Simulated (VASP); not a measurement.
# BN (P6_3/mmc) in VASP: notebook

Runs on BN. Level: LDA. Tasks: single point.

Program: VASP 6.6.1. These are calculated values, not measurements. Logs are shortened: lines on timing, memory, paths and dates and some standing lists are left out, and cuts for length are marked.

## 1. The cell of the first run

The structure is hexagonal, space group P6_3/mmc (No. 194). The conventional cell has a = 2.476 Å, b = 2.476 Å, c = 6.462 Å, α = 90.00°, β = 90.00°, γ = 120.00°. B (site symmetry -6m2) has 3 N at 1.43 Å within 1.9 Å. Within 1.9 Å of N (site symmetry -6m2) lie 3 B at 1.43 Å.

## 2. Single point, LDA

INCAR reads:

```
SYSTEM = BN
PREC = Accurate
ENCUT = 600
EDIFF = 1E-6
ISMEAR = 0
SIGMA = 0.01
LREAL = .FALSE.
LASPH = .TRUE.
NELM = 120
ALGO = Normal
ISIF = 2
LWAVE = .FALSE.
LCHARG = .FALSE.
NBANDS = 16
GGA_COMPAT = .FALSE.
```

KPOINTS reads:

```
Automatic mesh
0
G
  10 10 4
  0 0 0
```

POSCAR reads:

```
BN
1.0
    2.4764960205      0.0000000000      0.0000000000
   -1.2382480102      2.1447084661      0.0000000000
    0.0000000000      0.0000000000      6.4618481708
B N
2 2
Direct
    0.3333333333      0.6666666667      0.2500000000
    0.6666666667      0.3333333333      0.7500000000
    0.3333333333      0.6666666667      0.7500000000
    0.6666666667      0.3333333333      0.2500000000
```

Potentials or basis: VASP PAW LDA potentials, release 64 (B, N).

On the command line:

```
cat potpaw_LDA.64/B/POTCAR potpaw_LDA.64/N/POTCAR > POTCAR
mpirun -np 1 vasp_std > vasp.out
```

OUTCAR:

```text
SYSTEM = BN
   PREC = Accurate
   ENCUT = 600
   EDIFF = 1E-6
   ISMEAR = 0
   LREAL = .FALSE.
   LASPH = .TRUE.
   NELM = 120
   ISIF = 2

 ion  position               nearest neighbor table
   1  0.333  0.667  0.250-   4 1.43   4 1.43   4 1.43
   2  0.667  0.333  0.750-   3 1.43   3 1.43   3 1.43
   3  0.333  0.667  0.750-   2 1.43   2 1.43   2 1.43
   4  0.667  0.333  0.250-   1 1.43   1 1.43   1 1.43

  LATTYP: Found a hexagonal cell.
 ALAT       =     2.4764960205
 C/A-ratio  =     2.6092705651

  Lattice vectors:

 A1 = (   2.4764960205,   0.0000000000,   0.0000000000)
 A2 = (  -1.2382480102,   2.1447084661,   0.0000000000)
 A3 = (   0.0000000000,   0.0000000000,   6.4618481708)

Analysis of symmetry for initial positions (statically):
=====================================================================
 Subroutine PRICEL returns:
 Original cell was already a primitive cell.

 Routine SETGRP: Setting up the symmetry group for a
 hexagonal supercell.

 Subroutine GETGRP returns: Found 24 space group operations
 (whereof 12 operations were pure point group operations)
 out of a pool of 24 trial point group operations.

The static configuration has the point symmetry D_3d.
 The point group associated with its full space group is D_6h.

Analysis of symmetry for dynamics (positions and initial velocities):
=====================================================================
 Subroutine PRICEL returns:
 Original cell was already a primitive cell.

 Routine SETGRP: Setting up the symmetry group for a
 hexagonal supercell.

 Subroutine GETGRP returns: Found 24 space group operations
 (whereof 12 operations were pure point group operations)
 out of a pool of 24 trial point group operations.

The dynamic configuration has the point symmetry D_3d.
 The point group associated with its full space group is D_6h.

 Subroutine INISYM returns: Found 24 space group operations
 (whereof 12 operations are pure point group operations),
 and found     1 'primitive' translations

----------------------------------------------------------------------------------------

                                     Primitive cell

  volume of cell :      34.3212

  direct lattice vectors                    reciprocal lattice vectors
     2.476496020  0.000000000  0.000000000     0.403796328  0.233131919  0.000000000
    -1.238248010  2.144708466  0.000000000     0.000000000  0.466263838  0.000000000
     0.000000000  0.000000000  6.461848171     0.000000000  0.000000000  0.154754487

  length of vectors
     2.476496020  2.476496020  6.461848171     0.466263838  0.466263838  0.154754487
[... 91 lines left out ...]
   ISIF   =      2    stress and relaxation
   ISYM   =      2    0-nonsym 1-usesym 2-fastsym
   POTIM  = 0.5000    time-step for ionic-motion
   TEBEG  =    0.0;   TEEND  =   0.0 temperature during run
   PSTRESS=    0.0 pullay stress
   NELECT =      16.0000    total number of electrons
   NUPDOWN=      -1.0000    fix difference up-down
   EMIN   =  10.00;   EMAX   =-10.00  energy-range for DOS
   EFERMI =   0.00;   METHOD = LEGACY
   ISMEAR =     0;   SIGMA  =   0.01  broadening in eV -4-tet -1-fermi 0-gaus
   EFERMI_NEDOS =   21; number of points for ismear=-14 and -15
   IALGO  =     38    algorithm
   IMIX   =      4    mixing-type and parameters
     AMIX     =   0.40;   BMIX     =  1.00
     AMIX_MAG =   1.60;   BMIX_MAG =  1.00
  volume/ion in A,a.u.               =       8.58        57.90
  Fermi-wavevector in a.u.,A,eV,Ry     =   1.269387  2.398793 21.923647  1.611343
  Thomas-Fermi vector in A             =   2.402431
   LORBIT       =      0    0 simple, 1 ext, 2 COOP (PROOUT), +10 PAW based schemes
   GGA     = CA    functional components
   LHFCALC =     F    Hartree Fock is set to
   AEXX    =    0.0000 exact exchange contribution
   IVDW    =     0    specifies the selected vdW correction
   LEPSILON=     F    determine dielectric tensor
   LRPA    =     F    only Hartree local field effects (RPA)
 non-spin polarized calculation
 Gauss-broadening in eV      SIGMA  =   0.01
  energy-cutoff  :      600.00
  volume of cell :       34.32
 maximum number of plane-waves:      1171
 NGX is ok and might be reduce to    20

 number of electron      16.0000000 magnetization

 Free energy of the ion-electron system (eV)
  ---------------------------------------------------
  ext. energy  EPLUGINS =         0.00000000
  ---------------------------------------------------
  free energy    TOTEN  =       -38.57686539 eV

  energy without entropy =      -38.57686539  energy(sigma->0) =      -38.57686539

 E-fermi :   2.6598     XC(G=0): -10.7615

 val. band max:        2.5824379460   @ k =   0.3000   0.3000   0.0000
 cond. band min:       6.6073828337   @ k =   0.5000   0.0000   0.0000
 fundamental gap:      4.0249448877
 Fermi energy:         2.6598226424

 k-point     1 :       0.0000    0.0000    0.0000
  band No.  band energies     occupation
      1     -15.2963      2.00000
      2     -14.9150      2.00000
      3      -4.1016      2.00000
      4      -1.6104      2.00000
      5       1.2190      2.00000
      6       1.2190      2.00000
[... 433 lines left out ...]
      3      -6.1434      2.00000
      4      -6.0784      2.00000
      5      -2.1729      2.00000
      6      -2.1106      2.00000
[... 8 lines left out ...]
     15      17.8707      0.00000
     16      21.0354      0.00000

 [... further k-points ...]

------------------------ aborting loop because EDIFF is reached ----------------------------------------

  FORCE on cell =-STRESS in cart. coord.  units (eV):
  Direction    XX          YY          ZZ          XY          YZ          ZX
  --------------------------------------------------------------------------------------
  -------------------------------------------------------------------------------------
  Total        1.3807178      1.3807178     -0.0235437      0.0000000      0.0000000      0.0000000
  in kB       64.4544434     64.4544434     -1.0990620      0.0000000      0.0000000      0.0000000
  external PRESSURE =      42.6032750 kB  Pullay stress =       0.0000000 kB

 VOLUME and BASIS-vectors are now :
 -----------------------------------------------------------------------------
  energy-cutoff  :      600.00
  volume of cell :       34.32
      direct lattice vectors                 reciprocal lattice vectors
     2.476496020  0.000000000  0.000000000     0.403796328  0.233131919  0.000000000
    -1.238248010  2.144708466  0.000000000     0.000000000  0.466263838  0.000000000
     0.000000000  0.000000000  6.461848171     0.000000000  0.000000000  0.154754487

 POSITION                                       TOTAL-FORCE (eV/Angst)
 -----------------------------------------------------------------------------------
     -0.00000      1.42981      1.61546        -0.000000      0.000000      0.000000
      1.23825      0.71490      4.84639        -0.000000     -0.000000      0.000000
     -0.00000      1.42981      4.84639        -0.000000      0.000000      0.000000
      1.23825      0.71490      1.61546         0.000000      0.000000      0.000000
 -----------------------------------------------------------------------------------
    total drift:                                0.000000     -0.000000      0.000000

  FREE ENERGIE OF THE ION-ELECTRON SYSTEM (eV)
  ---------------------------------------------------
  free  energy   TOTEN  =       -38.5768653858 eV

  energy  without entropy=      -38.5768653858  energy(sigma->0) =      -38.57686539
```

It took 20 s on 1 thread of Intel Xeon 8481C, shared host; peak memory 0.15 GiB.

What came out:

| Quantity | Value |
| --- | --- |
| Free energy | -38.5769 eV |
| Pressure | 4.3 GPa |
| Band gap on the k mesh | 4.03 eV (least direct gap 4.49 eV) |

Stress tensor (GPa, compression positive):
```
 6.45  0.00  0.00
 0.00  6.45  0.00
 0.00  0.00 -0.11
```

Caveat: the stress differs along the axes, from -0 to 6 GPa. A k mesh can miss the band edges.

## 3. Single point, LDA

This run uses another cell than the first one, of 8.71 Å³/atom.

INCAR reads:

```
SYSTEM = BN
  PREC = Accurate
  ENCUT = 600
  EDIFF = 1E-6
  ISMEAR = 0
  SIGMA = 0.01
  LREAL = .False.
  LASPH = .True.
  NELM = 120
  ALGO = Normal
  ISIF = 2
  LWAVE = .False.
  LCHARG = .False.
  NBANDS = 16
  GGA_COMPAT = .False.
```

KPOINTS reads:

```
Automatic mesh
0
Gamma
  10 10 4
  0 0 0
```

POSCAR reads:

```
BN
1.0
    2.4889407241      0.0000000000      0.0000000000
   -1.2444703620      2.1554858956      0.0000000000
    0.0000000000      0.0000000000      6.4943197696
B N
2 2
Direct
    0.3333333333      0.6666666667      0.2500000000
    0.6666666667      0.3333333333      0.7500000000
    0.3333333333      0.6666666667      0.7500000000
    0.6666666667      0.3333333333      0.2500000000
```

Potentials or basis: VASP PAW LDA potentials, release 64 (B, N).

On the command line:

```
cat potpaw_LDA.64/B/POTCAR potpaw_LDA.64/N/POTCAR > POTCAR
mpirun -np 1 vasp_std > vasp.out
```

OUTCAR:

```text
SYSTEM = BN
   PREC = Accurate
   ENCUT = 600
   EDIFF = 1E-6
   ISMEAR = 0
   LREAL = .False.
   LASPH = .True.
   NELM = 120
   ISIF = 2

 ion  position               nearest neighbor table
   1  0.333  0.667  0.250-   4 1.44   4 1.44   4 1.44
   2  0.667  0.333  0.750-   3 1.44   3 1.44   3 1.44
   3  0.333  0.667  0.750-   2 1.44   2 1.44   2 1.44
   4  0.667  0.333  0.250-   1 1.44   1 1.44   1 1.44

  LATTYP: Found a hexagonal cell.
 ALAT       =     2.4889407241
 C/A-ratio  =     2.6092705651

  Lattice vectors:

 A1 = (   2.4889407241,   0.0000000000,   0.0000000000)
 A2 = (  -1.2444703620,   2.1554858956,   0.0000000000)
 A3 = (   0.0000000000,   0.0000000000,   6.4943197696)

Analysis of symmetry for initial positions (statically):
=====================================================================
 Subroutine PRICEL returns:
 Original cell was already a primitive cell.

 Routine SETGRP: Setting up the symmetry group for a
 hexagonal supercell.

 Subroutine GETGRP returns: Found 24 space group operations
 (whereof 12 operations were pure point group operations)
 out of a pool of 24 trial point group operations.

[... 173 lines left out ...]
 fundamental gap:      4.0119471909
 Fermi energy:         2.5222789930

 k-point     1 :       0.0000    0.0000    0.0000
  band No.  band energies     occupation
      1     -15.3110      2.00000
      2     -14.9416      2.00000
      3      -4.1121      2.00000
      4      -1.6668      2.00000
      5       1.0905      2.00000
      6       1.0905      2.00000
[... 433 lines left out ...]
      3      -6.1965      2.00000
      4      -6.1326      2.00000
      5      -2.2587      2.00000
      6      -2.1977      2.00000
[... 8 lines left out ...]
     15      17.6342      0.00000
     16      20.7752      0.00000

 [... further k-points ...]

------------------------ aborting loop because EDIFF is reached ----------------------------------------

  FORCE on cell =-STRESS in cart. coord.  units (eV):
  Direction    XX          YY          ZZ          XY          YZ          ZX
  --------------------------------------------------------------------------------------
  -------------------------------------------------------------------------------------
  Total        0.1221561      0.1221561     -0.0601864      0.0000000     -0.0000000      0.0000000
  in kB        5.6173631      5.6173631     -2.7676782      0.0000000     -0.0000000      0.0000000
  external PRESSURE =       2.8223494 kB  Pullay stress =       0.0000000 kB

 VOLUME and BASIS-vectors are now :
 -----------------------------------------------------------------------------
  energy-cutoff  :      600.00
  volume of cell :       34.84
      direct lattice vectors                 reciprocal lattice vectors
     2.488940724  0.000000000  0.000000000     0.401777347  0.231966259  0.000000000
    -1.244470362  2.155485896  0.000000000     0.000000000  0.463932518  0.000000000
     0.000000000  0.000000000  6.494319770     0.000000000  0.000000000  0.153980715

 POSITION                                       TOTAL-FORCE (eV/Angst)
 -----------------------------------------------------------------------------------
     -0.00000      1.43699      1.62358         0.000000      0.000000      0.000000
      1.24447      0.71850      4.87074        -0.000000      0.000000      0.000000
     -0.00000      1.43699      4.87074         0.000000     -0.000000      0.000000
      1.24447      0.71850      1.62358        -0.000000      0.000000      0.000000
 -----------------------------------------------------------------------------------
    total drift:                                0.000000     -0.000000      0.000000

  FREE ENERGIE OF THE ION-ELECTRON SYSTEM (eV)
  ---------------------------------------------------
  free  energy   TOTEN  =       -38.5852525735 eV

  energy  without entropy=      -38.5852525735  energy(sigma->0) =      -38.58525257
```

OSZICAR:

```text
N       E                     dE             d eps       ncg     rms          rms(c)
DAV:   1     0.546780099981E+02    0.54678E+02   -0.87417E+03  1344   0.104E+03
DAV:   2    -0.391537052594E+02   -0.93832E+02   -0.84610E+02  1920   0.228E+02
DAV:   3    -0.426334198141E+02   -0.34797E+01   -0.34577E+01  1776   0.418E+01
DAV:   4    -0.426513883431E+02   -0.17969E-01   -0.17966E-01  1680   0.357E+00
DAV:   5    -0.426515336755E+02   -0.14533E-03   -0.14533E-03  1720   0.300E-01    0.112E+01
DAV:   6    -0.390670187378E+02    0.35845E+01   -0.57468E+00  1648   0.182E+01    0.483E+00
DAV:   7    -0.387064708204E+02    0.36055E+00   -0.57376E-01  1768   0.513E+00    0.300E+00
DAV:   8    -0.385918417975E+02    0.11463E+00   -0.28092E-01  1736   0.361E+00    0.516E-01
DAV:   9    -0.385852584912E+02    0.65833E-02   -0.18811E-02  1536   0.108E+00    0.185E-01
DAV:  10    -0.385852379108E+02    0.20580E-04   -0.81665E-04  1784   0.216E-01    0.258E-02
DAV:  11    -0.385852520614E+02   -0.14151E-04   -0.22102E-05  1552   0.392E-02    0.158E-02
DAV:  12    -0.385852525735E+02   -0.51209E-06   -0.45761E-06  1680   0.150E-02
   1 F= -.38585253E+02 E0= -.38585253E+02  d E =-.193480E-15
```

stdout:

```text
POSCAR found type information on POSCAR B N
 POSCAR found :  2 types and       4 ions
 scaLAPACK will be used
 LDA part: xc-table for (Slater(with rela. corr.)+CA(PZ))
 , standard interpolation
 POSCAR, INCAR and KPOINTS ok, starting setup
 FFT: planning ... GRIDC
 FFT: planning ... GRID_SOFT
 FFT: planning ... GRID
 WAVECAR not read
 entering main loop
```

Run time: 16 s. Hardware: 1 thread of Intel Xeon 8481C, shared host; peak memory 0.15 GiB.

What came out:

* Free energy: -38.5853 eV
* Pressure: 0.3 GPa
* Band gap on the k mesh: 4.01 eV (least direct gap 4.47 eV)

Stress tensor (GPa, compression positive):
```
 0.56  0.00  0.00
 0.00  0.56  0.00
 0.00  0.00 -0.28
```

A k mesh can miss the band edges.
